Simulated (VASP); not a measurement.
# Ge (I4_1/amd) in VASP: notebook

The runs below take Ge through single point, with PBEsol.

Program: VASP 6.6.1. These are calculated values, not measurements. Logs are shortened: lines on timing, memory, paths and dates and some standing lists are left out, and cuts for length are marked.

## Step 1: The cell of the first run

Symmetry: I4_1/amd, No. 141, tetragonal system. The conventional cell has a = 5.149 Å, b = 5.149 Å, c = 2.795 Å, α = 90.00°, β = 90.00°, γ = 90.00°. Within 3.5 Å of Ge (site symmetry -4m2) lie 10 Ge at 2.67 to 3.32 Å.

## Step 2: Single point, PBEsol

Input file INCAR:

```
ALGO = Normal
EDIFF = 1E-6
ENCUT = 500
GGA = PS
GGA_COMPAT = False
ISIF = 2
ISMEAR = -1
LASPH = True
LCHARG = True
LELF = True
LREAL = False
LVHAR = True
LWAVE = False
NBANDS = 21
NELM = 120
PREC = Accurate
SIGMA = 0.25
```

Input file KPOINTS:

```
k-points
0
Gamma
  11 11 11
```

Input file POSCAR:

```
Ge
1.0
   -2.5744900000      2.5744900000      1.3974130000
    2.5744900000     -2.5744900000      1.3974130000
    2.5744900000      2.5744900000     -1.3974130000
Ge
2
Direct
    0.2500000000      0.7500000000      0.5000000000
    0.5000000000      0.5000000000      0.0000000000
```

Potentials or basis: VASP PAW PBE potentials, release 64 (Ge_d).

Run with:

```console
$ cat potpaw_PBE.64/Ge_d/POTCAR > POTCAR
$ mpirun -np 1 vasp_std > vasp.out
```

OUTCAR:

```text
EDIFF = 1E-6
   ENCUT = 500
   GGA = PS
   ISIF = 2
   ISMEAR = -1
   LASPH = True
   LREAL = False
   NELM = 120
   PREC = Accurate

 ion  position               nearest neighbor table
   1  0.250  0.750  0.500-   2 2.67   2 2.67   2 2.67   2 2.67
   2  0.500  0.500  0.000-   1 2.67   1 2.67   1 2.67   1 2.67

  LATTYP: Found a body centered tetragonal cell.
 ALAT       =     5.1489800000
 C/A-ratio  =     0.5427921647

  Lattice vectors:

 A1 = (  -2.5744900000,   2.5744900000,   1.3974130000)
 A2 = (   2.5744900000,  -2.5744900000,   1.3974130000)
 A3 = (   2.5744900000,   2.5744900000,  -1.3974130000)

Analysis of symmetry for initial positions (statically):
=====================================================================
 Subroutine PRICEL returns:
 Original cell was already a primitive cell.

 Routine SETGRP: Setting up the symmetry group for a
 body centered tetragonal supercell.

 Subroutine GETGRP returns: Found 16 space group operations
 (whereof  8 operations were pure point group operations)
 out of a pool of 16 trial point group operations.

The static configuration has the point symmetry D_2d.
 The point group associated with its full space group is D_4h.

Analysis of symmetry for dynamics (positions and initial velocities):
=====================================================================
 Subroutine PRICEL returns:
 Original cell was already a primitive cell.

 Routine SETGRP: Setting up the symmetry group for a
 body centered tetragonal supercell.

 Subroutine GETGRP returns: Found 16 space group operations
 (whereof  8 operations were pure point group operations)
 out of a pool of 16 trial point group operations.

The dynamic configuration has the point symmetry D_2d.
 The point group associated with its full space group is D_4h.

 Subroutine INISYM returns: Found 16 space group operations
 (whereof  8 operations are pure point group operations),
 and found     1 'primitive' translations

----------------------------------------------------------------------------------------

                                     Primitive cell

  volume of cell :      37.0482

  direct lattice vectors                    reciprocal lattice vectors
    -2.574490000  2.574490000  1.397413000     0.000000000  0.194213223  0.357804028
     2.574490000 -2.574490000  1.397413000     0.194213223  0.000000000  0.357804028
     2.574490000  2.574490000 -1.397413000     0.194213223  0.194213223  0.000000000

  length of vectors
     3.899841101  3.899841101  3.899841101     0.407114847  0.407114847  0.274658974

  position of ions in fractional coordinates (direct lattice)
     0.250000000  0.750000000  0.500000000
     0.500000000  0.500000000  0.000000000

  ion indices of the primitive-cell ions
   primitive index   ion index
                 1           1
                 2           2

----------------------------------------------------------------------------------------

 KPOINTS: k-points

Automatic generation of k-mesh.
 Grid dimensions read from file:
 generate k-points for:   11   11   11

 Generating k-lattice:

  Cartesian coordinates                     Fractional coordinates (reciprocal lattice)
     0.000000000  0.017655748  0.032527639     0.090909091  0.000000000 -0.000000000
     0.017655748  0.000000000  0.032527639     0.000000000  0.090909091 -0.000000000
     0.017655748  0.017655748  0.000000000     0.000000000  0.000000000  0.090909091

  Length of vectors
     0.037010441  0.037010441  0.024968998

  Shift w.r.t. Gamma in fractional coordinates (k-lattice)
     0.000000000  0.000000000  0.000000000

 Subroutine IBZKPT returns following result:
 ===========================================

 Found    126 irreducible k-points:

 Following reciprocal coordinates:
            Coordinates               Weight
  0.000000  0.000000  0.000000      1.000000
  0.090909 -0.000000  0.000000      8.000000
  0.181818  0.000000  0.000000      8.000000
  0.272727 -0.000000  0.000000      8.000000
  0.363636  0.000000 -0.000000      8.000000
  0.454545  0.000000 -0.000000      8.000000
[... 16 lines left out ...]
 -0.272727  0.181818 -0.000000     16.000000
 -0.181818  0.181818  0.000000      4.000000
 [... further k-points ...]
   k-points           NKPTS =    126   k-points in BZ     NKDIM =    126   number of bands    NBANDS=     21
   number of dos      NEDOS =    301   number of ions     NIONS =      2
   total plane-waves  NPLWV =  21952
   dimension x,y,z NGX =    28 NGY =   28 NGZ =   28
   dimension x,y,z NGXF=    56 NGYF=   56 NGZF=   56
   ions per type =               2
   NGX,Y,Z   is equivalent  to a cutoff of  11.94, 11.94, 11.94 a.u.
   NGXF,Y,Z  is equivalent  to a cutoff of  23.87, 23.87, 23.87 a.u.
 SYSTEM =  unknown system
   PREC   = accura    normal or accurate (medium, high low for compatibility)
   ISTART =      0    job   : 0-new  1-cont  2-samecut
   ICHARG =      2    charge: 1-file 2-atom 10-const
   ISPIN  =      1    spin polarized calculation?
   LNONCOLLINEAR =      F non collinear calculations
   LSORBIT =      F    spin-orbit coupling
   LASPH  =      T    aspherical Exc in radial PAW
   ENCUT  =  500.0 eV  36.75 Ry    6.06 a.u.   7.11  7.11  7.11*2*pi/ulx,y,z
   NELM   =    120;   NELMIN=  2; NELMDL= -5     # of ELM steps
   EDIFF  = 0.1E-05   stopping-criterion for ELM
   LREAL  =      F    real-space projection
   EDIFFG = 0.1E-04   stopping-criterion for IOM
   NSW    =      0    number of steps for IOM
   IBRION =     -1    ionic relax: 0-MD 1-quasi-New 2-CG
   NFREE  =      0    steps in history (QN), initial steepest desc. (CG)
   ISIF   =      2    stress and relaxation
   ISYM   =      2    0-nonsym 1-usesym 2-fastsym
   POTIM  = 0.5000    time-step for ionic-motion
   TEBEG  =    0.0;   TEEND  =   0.0 temperature during run
   PSTRESS=    0.0 pullay stress
   NELECT =      28.0000    total number of electrons
   NUPDOWN=      -1.0000    fix difference up-down
   EMIN   =  10.00;   EMAX   =-10.00  energy-range for DOS
   EFERMI =   0.00;   METHOD = LEGACY
   ISMEAR =    -1;   SIGMA  =   0.25  broadening in eV -4-tet -1-fermi 0-gaus
   EFERMI_NEDOS =   21; number of points for ismear=-14 and -15
   IALGO  =     38    algorithm
   IMIX   =      4    mixing-type and parameters
     AMIX     =   0.40;   BMIX     =  1.00
     AMIX_MAG =   1.60;   BMIX_MAG =  1.00
  volume/ion in A,a.u.               =      18.52       125.01
  Fermi-wavevector in a.u.,A,eV,Ry     =   1.491209  2.817976 30.255324  2.223704
  Thomas-Fermi vector in A             =   2.603893
   LORBIT       =      0    0 simple, 1 ext, 2 COOP (PROOUT), +10 PAW based schemes
   GGA     = PS    functional components
   LHFCALC =     F    Hartree Fock is set to
   AEXX    =    0.0000 exact exchange contribution
   IVDW    =     0    specifies the selected vdW correction
   LEPSILON=     F    determine dielectric tensor
   LRPA    =     F    only Hartree local field effects (RPA)
 non-spin polarized calculation
  energy-cutoff  :      500.00
  volume of cell :       37.05
 maximum number of plane-waves:       958
   NGX = 15   NGY = 15   NGZ = 15

 number of electron      28.0000030 magnetization

 Free energy of the ion-electron system (eV)
  ---------------------------------------------------
  ext. energy  EPLUGINS =         0.00000000
  ---------------------------------------------------
  free energy    TOTEN  =        -9.61963668 eV

  energy without entropy =       -9.45678565  energy(sigma->0) =       -9.53821116

 E-fermi :   6.6490     XC(G=0): -11.4693

 val. band max:        6.6359851847   @ k =  -0.1818  -0.1818   0.0909
 cond. band min:       6.6726524814   @ k =   0.4545   0.2727   0.0909
 fundamental gap:      0.0366672967
 Fermi energy:         6.6489949354

 k-point     1 :       0.0000    0.0000    0.0000
  band No.  band energies     occupation
      1     -18.0107      2.00000
      2     -17.9656      2.00000
      3     -17.9348      2.00000
      4     -17.9332      2.00000
      5     -17.8269      2.00000
      6     -17.8269      2.00000
[... 13 lines left out ...]
     20      18.2217      0.00000
     21      19.1979      0.00000

 k-point     2 :       0.0909   -0.0000    0.0000
  band No.  band energies     occupation
      1     -18.0075      2.00000
      2     -17.9546      2.00000
      3     -17.9305      2.00000
      4     -17.9199      2.00000
      5     -17.8356      2.00000
      6     -17.8341      2.00000
[... 13 lines left out ...]
     20      18.1130      0.00000
     21      18.7379      0.00000

 k-point     3 :       0.1818    0.0000    0.0000
  band No.  band energies     occupation
      1     -17.9976      2.00000
      2     -17.9274      2.00000
      3     -17.9191      2.00000
      4     -17.8910      2.00000
      5     -17.8532      2.00000
      6     -17.8398      2.00000
[... 13 lines left out ...]
     20      16.4861      0.00000
     21      17.3241      0.00000

 k-point     4 :       0.2727   -0.0000    0.0000
  band No.  band energies     occupation
      1     -17.9843      2.00000
      2     -17.9062      2.00000
      3     -17.9041      2.00000
      4     -17.8813      2.00000
      5     -17.8704      2.00000
      6     -17.8405      2.00000
[... 13 lines left out ...]
     20      15.2142      0.00000
     21      17.5884      0.00000

 k-point     5 :       0.3636    0.0000   -0.0000
  band No.  band energies     occupation
      1     -17.9731      2.00000
      2     -17.9069      2.00000
      3     -17.9015      2.00000
      4     -17.8925      2.00000
      5     -17.8707      2.00000
      6     -17.8525      2.00000
[... 13 lines left out ...]
     20      15.5009      0.00000
     21      18.6538      0.00000
[... 382 lines left out ...]
     20      17.1194      0.00000
     21      17.7014      0.00000

 k-point    22 :      -0.3636    0.1818    0.0000
  band No.  band energies     occupation
      1     -17.9708      2.00000
      2     -17.9345      2.00000
      3     -17.9152      2.00000
      4     -17.8934      2.00000
      5     -17.8565      2.00000
      6     -17.8347      2.00000
[... 13 lines left out ...]
     20      17.3514      0.00000
     21      18.5381      0.00000

 k-point    23 :      -0.2727    0.1818   -0.0000
  band No.  band energies     occupation
      1     -17.9831      2.00000
      2     -17.9588      2.00000
      3     -17.9350      2.00000
      4     -17.9084      2.00000
      5     -17.8432      2.00000
      6     -17.8226      2.00000
[... 13 lines left out ...]
     20      19.0354      0.00000
     21      19.6513      0.00000

 k-point    24 :      -0.1818    0.1818    0.0000
  band No.  band energies     occupation
      1     -17.9932      2.00000
      2     -17.9685      2.00000
      3     -17.9428      2.00000
      4     -17.9192      2.00000
      5     -17.8351      2.00000
      6     -17.8189      2.00000
[... 13 lines left out ...]
     20      18.8746      0.00000
     21      19.2744      0.00000

 [... further k-points ...]

------------------------ aborting loop because EDIFF is reached ----------------------------------------

  FORCE on cell =-STRESS in cart. coord.  units (eV):
  Direction    XX          YY          ZZ          XY          YZ          ZX
  --------------------------------------------------------------------------------------
  -------------------------------------------------------------------------------------
  Total       -0.0934152     -0.0934152     -0.1055804      0.0000000     -0.0000000      0.0000000
  in kB       -4.0398108     -4.0398108     -4.5659043      0.0000000     -0.0000000      0.0000000
  external PRESSURE =      -4.2151753 kB  Pullay stress =       0.0000000 kB

 VOLUME and BASIS-vectors are now :
 -----------------------------------------------------------------------------
  energy-cutoff  :      500.00
  volume of cell :       37.05
      direct lattice vectors                 reciprocal lattice vectors
    -2.574490000  2.574490000  1.397413000     0.000000000  0.194213223  0.357804028
     2.574490000 -2.574490000  1.397413000     0.194213223  0.000000000  0.357804028
     2.574490000  2.574490000 -1.397413000     0.194213223  0.194213223  0.000000000

 POSITION                                       TOTAL-FORCE (eV/Angst)
 -----------------------------------------------------------------------------------
      2.57449      0.00000      0.69871        -0.000000     -0.000000      0.000000
      0.00000      0.00000      1.39741         0.000000      0.000000     -0.000000
 -----------------------------------------------------------------------------------
    total drift:                                0.000000     -0.000000      0.000000

  FREE ENERGIE OF THE ION-ELECTRON SYSTEM (eV)
  ---------------------------------------------------
  free  energy   TOTEN  =        -9.6196366816 eV

  energy  without entropy=       -9.4567856476  energy(sigma->0) =       -9.53821116
```

Wall time 87 s (1 thread of Intel Xeon (Emerald Rapids), shared host); peak memory 0.2 GiB.

What came out:

* Free energy: -9.6196 eV
* Pressure: -0.4 GPa
* Band gap on the k mesh: zero (bands 14 and 15 overlap by 4.72 eV)

Caveat: so wide a smearing shifts energies and pressures; the PAW data sets were made with another functional, which shifts forces and pressure a little.

## Step 3: Single point, PBEsol

Input file INCAR:

```
SYSTEM = Ge
PREC = Accurate
ENCUT = 500
EDIFF = 1E-6
ISMEAR = -1
SIGMA = 0.15
LREAL = .False.
LASPH = .True.
NELM = 120
ALGO = Normal
ISIF = 2
LWAVE = .False.
LCHARG = .True.
GGA = PS
LELF = .True.
LVHAR = .True.
NBANDS = 21
GGA_COMPAT = .False.
```

Input file KPOINTS:

```
regular mesh
0
Gamma
  11 11 11
  0 0 0
```

POSCAR is that of step 2.

Potentials or basis: VASP PAW PBE potentials, release 64 (Ge_d).

Run with:

```console
$ cat potpaw_PBE.64/Ge_d/POTCAR > POTCAR
$ mpirun -np 1 vasp_std > vasp.out
```

Wall time 92 s (1 thread of Intel Xeon (Emerald Rapids), shared host); peak memory 0.2 GiB.

The run converged. Its results:

| Quantity | Value |
| --- | --- |
| Free energy | -9.5680 eV |
| Pressure | -0.7 GPa |
| Band gap on the k mesh | zero (bands 14 and 15 overlap by 4.72 eV) |

Stress tensor (GPa, compression positive):
```
-0.60  0.00  0.00
 0.00 -0.60  0.00
 0.00  0.00 -0.83
```

Levels at points of the mesh, in eV from the Fermi level:
| k point | band 11 | band 12 | band 13 | band 14 | band 15 | band 16 | band 17 | band 18 |
| --- | --- | --- | --- | --- | --- | --- | --- | --- |
| (0.00, 0.00, 0.00) | -13.31 | -4.06 | -2.33 | -2.33 | 3.25 | 7.60 | 7.60 | 8.16 |

Caveat: the PAW data sets were made with another functional, which shifts forces and pressure a little.

The gap in the log of VASP goes by the Fermi energy; the results here count the filled bands.